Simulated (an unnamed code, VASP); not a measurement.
# TePb in VASP and in the unnamed code

The input POSCAR:

```
TePb
1.0
    0.0000000000      3.3985503228      3.2524829414
    3.3985503228      0.0000000000      3.2524829414
    3.3985503228      3.3985503228      0.0000000000
Pb Te
1 1
Direct
    0.0000000000      0.0000000000      0.0000000000
    0.5000000000      0.5000000000      0.5000000000
```

The input INCAR.step1:

```
PREC = Accurate
ENCUT = 550
ISMEAR = 0
SIGMA = 0.01
LREAL = False
LASPH = True
NELM = 120
NBANDS = 17
GGA = PE
ALGO = Normal
EDIFF = 1E-5
LWAVE = True
LCHARG = False
GGA_COMPAT = False
```

INCAR.step2

```
PREC = Accurate
ENCUT = 550
EDIFF = 1E-6
ISMEAR = 0
SIGMA = 0.01
LREAL = False
LASPH = True
NELM = 120
ALGO = Normal
ISIF = 2
LWAVE = False
LCHARG = False
METAGGA = R2SCAN
LMIXTAU = True
NBANDS = 17
ISTART = 1
GGA_COMPAT = False
```

Contents of KPOINTS:

```
Automatic mesh
0
Gamma
  8 8 8
```

Input for the unnamed code:

```yaml
crystal:
  lattice:
    - [0.0, 3.3985503228, 3.2524829414]
    - [3.3985503228, 0.0, 3.2524829414]
    - [3.3985503228, 3.3985503228, 0.0]
  atoms:
    - { symbol: Pb, position: [0.0, 0.0, 0.0] }
    - { symbol: Te, position: [0.5, 0.5, 0.5] }
kpoints:
  mp_grid: { grid: [8, 8, 8] }
  band_path:
    path:
      - [0.0, 0.0, 0.0]
      - [0.5, 0.0, 0.5]
      - [0.625, 0.25, 0.625]
      - [0.375, 0.375, 0.75]
      - [0.5, 0.5, 0.5]
      - [0.5, 0.25, 0.75]
      - [0.0, 0.0, 0.5]
    npoints: 1
hamiltonian:
  xc: r2scan
scf:
  occupations: { method: fixed }
  n_extra_bands: 4
output:
  forces: true
  stress: true
  eigenvalues: true
```

Change from the starting cell: epitaxial_xy strain +4.0%.

Alike in both runs: task single point; functional r2SCAN; k mesh 8 × 8 × 8; no spin polarisation.

|  | VASP | unnamed code |
| --- | --- | --- |
| version | VASP 6.6.1 | unnamed code |
| potentials or method | VASP PAW PBE potentials, release 64 (Pb_d, Te) | plane waves, PAW |
| plane-wave cutoff (eV) | 550 | 500 |
| occupations | gaussian, width 0.01 eV | fixed |
| valence electrons in the cell | 20 | 30 |

|  | VASP | unnamed code | unnamed code less VASP |
| --- | --- | --- | --- |
| gap on the k mesh at the Fermi level (eV) | 1.13 | 1.13 | -0.002 |
| pressure (GPa) | -2.4 | -2.4 | +0.01 |
| traceless stress, the component that is largest in VASP (GPa) | 2.43 | 2.43 | -0.006 |

VASP's potentials were made for PBE, not for r2SCAN. VASP's potentials hold 20 valence electrons a cell and the unnamed code's 30, so a difference there can come from the potentials and not from the codes.

Neither program's run includes spin-orbit coupling.

How long it took:

|  | VASP | unnamed code |
| --- | --- | --- |
| wall time | not given | 5.1 s |
| run on | 1 core | 2 threads |
| processor | Intel Xeon 8259CL | AMD EPYC 7R13 (Zen 3) |
| launch command | `mpirun -np 1 vasp_std > vasp.out` | `dft run input.yaml --threads 2 --pin off --max-ram 29491MiB --backend cpu --events-out ev --progress --plain --runs-dir out` |

Each run was timed once on a host shared with other jobs, which can slow it. A run may also have computed things that aren't shown. The unnamed code was a development build. These times show the scale of the cost.
